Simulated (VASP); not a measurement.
A run of VASP 6.6.1:

The input INCAR:

```
SYSTEM = TiAl4
ALGO = Normal ; EDIFF = 1E-6
ENCUT = 400 ; GGA = PE
GGA_COMPAT = .False. ; ISIF = 2
ISMEAR = 1 ; LASPH = .True.
LCHARG = .False. ; LREAL = .False.
LWAVE = .False. ; NBANDS = 49
NELM = 120 ; PREC = Accurate
SIGMA = 0.1
```

The input KPOINTS:

```
k-points
0
Gamma
  3 3 2
  0 0 0
```

File POSCAR:

```
TiAl4
1.0
    3.8447514400      3.8447514400      0.0000000000
   -3.8447514400      3.8447514400      0.0000000000
    0.0000000000      0.0000000000      8.6237151200
Ti Al
3 12
Direct
    0.0008403664     -0.0002244618      0.0000456880
    0.5012424158     -0.0000342025      0.4999906583
    0.5008087077      0.5000302438     -0.0000307292
    0.0014917739      0.0007801545      0.4998598562
    0.0008473890      0.4997795124     -0.0002234536
    0.5008552647     -0.0000819299      0.0000240036
    0.5013270767      0.5000057949      0.4999929775
    0.2553624117      0.2456905251      0.2495228530
    0.2550699350      0.7541672187      0.7505318659
    0.7469053708      0.2458997714      0.7504190375
    0.7467122504      0.7542456373      0.2493245626
    0.2551992022      0.2457881907      0.7503571152
    0.2551237747      0.7541531736      0.2494790204
    0.7467616684      0.2458718112      0.2494300855
    0.7466486572      0.7543282174      0.7506143130
```

Potentials or basis: VASP PAW PBE potentials, release 64 (Ti_sv, Al).

Command:

```sh
$ cat potpaw_PBE.64/Ti_sv/POTCAR potpaw_PBE.64/Al/POTCAR > POTCAR
$ mpirun -np 1 vasp_std > vasp.out
```

Hardware: 1 thread of Intel Xeon 8481C (shared host).

Task: Estimate the wall time of this run.

Result: Wall time 100 s on 1 thread of Intel Xeon 8481C (shared host), peak memory 0.28 GiB. Counts: scf iterations 17, k points 10.
